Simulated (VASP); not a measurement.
Input of a VASP 6.6.1 run:

INCAR

```
PREC     = Accurate       # precision mode
ENCUT    = 520            # plane-wave cutoff, eV
EDIFF    = 1E-7           # SCF threshold, eV
ISMEAR   = 0              # smearing method
SIGMA    = 0.05           # smearing width, eV
LREAL    = False          # projectors in reciprocal space
LASPH    = True           # aspherical terms in the spheres
NELM     = 60             # most SCF steps
ALGO     = Normal         # electronic algorithm
ISIF     = 2              # what is computed and relaxed
LWAVE    = False          # write WAVECAR
LCHARG   = False          # write CHGCAR
GGA      = CA             # functional
NBANDS   = 45             # bands
```

The input KPOINTS:

```
Automatic mesh
0
Gamma
  6 6 6
```

POSCAR

```
LiNbO3
1.0
    2.5728411689      1.4854305414      4.6197937252
   -2.5728411689      1.4854305414      4.6197937252
    0.0000000000     -2.9708610829      4.6197937252
Li Nb O
2 2 6
Direct
    0.3567148015      0.3567148015      0.3567148015
    0.6432851985      0.6432851985      0.6432851985
    0.1441166009      0.1441166009      0.1441166009
    0.8558833991      0.8558833991      0.8558833991
    0.5602157306      0.9564037440      0.2200140673
    0.2200140673      0.5602157306      0.9564037440
    0.9564037440      0.2200140673      0.5602157306
    0.4397842694      0.0435962560      0.7799859327
    0.7799859327      0.4397842694      0.0435962560
    0.0435962560      0.7799859327      0.4397842694
```

Potentials or basis: VASP PAW LDA potentials, release 64 (Li_sv, Nb_sv, O).

The run is started by

```console
$ cat potpaw_LDA.64/Li_sv/POTCAR potpaw_LDA.64/Nb_sv/POTCAR potpaw_LDA.64/O/POTCAR > POTCAR
$ mpirun -np 1 vasp_std > vasp.out
```

(1) What does it give for the largest force?

(2) Predict the band gap on the k mesh.

Results:

(1) 0.050 eV/Å.

(2) 3.94 eV, indirect (least direct gap 3.96 eV).

The LDA single point behind this (10 atoms in its input) took 3.5 min on one MPI rank of Intel Xeon 6975P-C (Granite Rapids). The host was shared with other jobs.
